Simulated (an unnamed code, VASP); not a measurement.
## SrPb2: VASP beside the unnamed code

```xyz
6
Lattice="0.0000 4.7558 4.7558 4.7558 0.0000 4.7558 4.7558 4.7558 0.0000" Properties=species:S:1:pos:R:3 pbc="T T T"
Sr    0.0000    0.0000    0.0000
Sr    2.3779    2.3779    2.3779
Pb    5.9447    5.9447    5.9447
Pb    5.9447    3.5668    3.5668
Pb    3.5668    3.5668    5.9447
Pb    3.5668    5.9447    3.5668
```

Alike in both runs: functional PBE; k mesh 4 × 4 × 4; occupations gaussian, width 0.1 eV; no spin polarisation.

The unnamed code relaxed the structure, and its values are those at the end. VASP's run is a single point on that final structure, the one shown.

|  | VASP | unnamed code |
| --- | --- | --- |
| version | VASP 6.6.1 | unnamed code |
| potentials or method | VASP PAW PBE potentials, release 64 (Sr_sv, Pb_d) | scalar-relativistic, plane waves, PAW |
| plane-wave cutoff (eV) | 520 | 420 |
| valence electrons in the cell | 76 | 76 |

|  | VASP | unnamed code | unnamed code less VASP |
| --- | --- | --- | --- |
| gap on the k mesh at the Fermi level (eV) | none | none | - |
| pressure (GPa) | 0.1 | 0.1 | +0.03 |

A gap of «none» marks a metal or a gap that the smearing closes.

Neither program's run includes spin-orbit coupling.

Run times:

|  | VASP | unnamed code |
| --- | --- | --- |
| wall time | not given | 20 s |
| run on | 1 core | 1 thread |
| processor | Intel Xeon 8259CL | Intel Xeon Platinum 8259CL (Skylake/Cascade Lake) |
| launch command | `mpirun -np 1 vasp_std > vasp.out` | `dft run input.yaml --threads 1 --pin off --max-ram 2560MiB --backend cpu --events-out ev --progress --plain --runs-dir out` |

Each run was timed once on a shared host, so it is rough. The unnamed code's time covers its whole relaxation, of 3 steps. The unnamed code was a development build. These times show the scale of the cost.
